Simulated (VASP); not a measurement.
Here is a VASP 6.6.1 calculation.

File INCAR:

```
SYSTEM = HW16C17N
ALGO = Fast
DIPOL = 0.5 0.5 0.439
EDIFF = 1E-7
ENCUT = 520
GGA = PE
IDIPOL = 3
ISIF = 2
ISMEAR = 0
IVDW = 12
KPAR = 4
LASPH = .TRUE.
LCHARG = .FALSE.
LDIPOL = .TRUE.
LREAL = Auto
LWAVE = .FALSE.
NBANDS = 172
NELM = 100
PREC = Accurate
SIGMA = 0.1
```

The input KPOINTS:

```
k-points
0
G
  4 3 1
  0 0 0
```

The input POSCAR:

```
HW16C17N
1.0
    5.8038113749      0.0000000000      0.0000000000
   -2.9019056875      7.5735822842      0.0000000000
    0.0000000000      0.0000000000     26.1686597246
W C N H
16 17 1 1
Direct
    0.8601095922      0.7202191844      0.3057091988
    0.8601095922      0.2202191844      0.3057091988
    0.3601095922      0.7202191844      0.3057091988
    0.3601095922      0.2202191844      0.3057091988
    0.7202191845      0.4404383689      0.3775475589
    0.7202191844      0.9404383689      0.3775475589
    0.2202191844      0.4404383689      0.3775475589
    0.2202191844      0.9404383689      0.3775475589
    0.5805357578      0.1604972971      0.4503025126
    0.5816217837      0.6610041437      0.4499100427
    0.0803659893      0.1600489384      0.4502948003
    0.0796699156      0.6610333363      0.4499141614
    0.4364116563      0.8729682635      0.5206625388
    0.4398627614      0.3781864837      0.5207063212
    0.9382345358      0.8766724357      0.5225896004
    0.9393291676      0.3782061374      0.5207235196
    0.0034611909      0.0069223818      0.3176822589
    0.0034611909      0.5069223818      0.3176822589
    0.5034611909      0.0069223818      0.3176822589
    0.5034611909      0.5069223818      0.3176822589
    0.8635707832      0.7271415663      0.3895206188
    0.8635707832      0.2271415663      0.3895206188
    0.3635707831      0.7271415663      0.3895206188
    0.3635707831      0.2271415663      0.3895206188
    0.7229286982      0.4453748468      0.4607094198
    0.7219137077      0.9445876982      0.4617484725
    0.2227343591      0.4450534469      0.4605714785
    0.2233437954      0.9446040740      0.4617508204
    0.5923342437      0.1832776747      0.5321616178
    0.5828165152      0.6726243713      0.5313702696
    0.0934938417      0.1860837992      0.5315403498
    0.0902562878      0.6728432746      0.5313490548
   -0.0449257035      0.9124352183      0.6466014174
   -0.0533492305      0.8954342555      0.6024781956
   -0.0333510324      0.9354208755      0.6869850510
```

Potentials or basis: VASP PAW PBE potentials, release 64 (W_sv, C, N, H).

Run with:

```bash
$ cat potpaw_PBE.64/W_sv/POTCAR potpaw_PBE.64/C/POTCAR potpaw_PBE.64/N/POTCAR potpaw_PBE.64/H/POTCAR > POTCAR
$ mpirun -np 4 vasp_std > vasp.out
```

Task: What does it give for the dispersion energy per atom?

Result: -0.300 eV.

Task: Predict the largest force.

Result: 1.593 eV/Å.

Task: Estimate the band gap on the k mesh.

Result: Zero (bands 149 and 150 overlap by 0.71 eV).

Forces in eV/Å, atoms in the order of the input:
```
W    0.003 -0.226  1.561
W    0.027 -0.194  1.554
W    0.006 -0.212  1.579
W   -0.017 -0.191  1.554
W   -0.006  0.043 -0.508
W   -0.011  0.136 -0.354
W   -0.013  0.087 -0.448
W   -0.009  0.137 -0.362
W   -0.001  0.003 -0.014
W    0.001  0.007 -0.003
W    0.000  0.003 -0.008
W   -0.002  0.008 -0.003
W    0.000  0.018  0.034
W   -0.009  0.018  0.039
W    0.002  0.011  0.029
W    0.007  0.019  0.040
C    0.010  0.017 -0.409
C   -0.006  0.021 -0.432
C    0.010  0.005 -0.395
C    0.017  0.015 -0.429
C   -0.008  0.163 -0.884
C   -0.003  0.035 -0.750
C   -0.006  0.146 -0.871
C   -0.012  0.036 -0.753
C    0.003  0.001  0.014
C    0.002  0.003  0.004
C    0.001  0.003  0.013
C    0.005  0.004  0.004
C   -0.002 -0.036  0.047
C    0.000 -0.022  0.048
C    0.006 -0.044  0.050
C   -0.006 -0.023  0.052
C    0.011  0.073  0.395
N    0.000 -0.048 -0.364
H   -0.001 -0.019 -0.032
```

Caveat: spin-orbit coupling is left out, which moves the levels of the heavy elements.

The PBE+D3(BJ) single point behind this (35 atoms in its input) took 42 min (wall time) on 4 MPI ranks of virtual AMD Turin. The host was shared, so the time is rough.
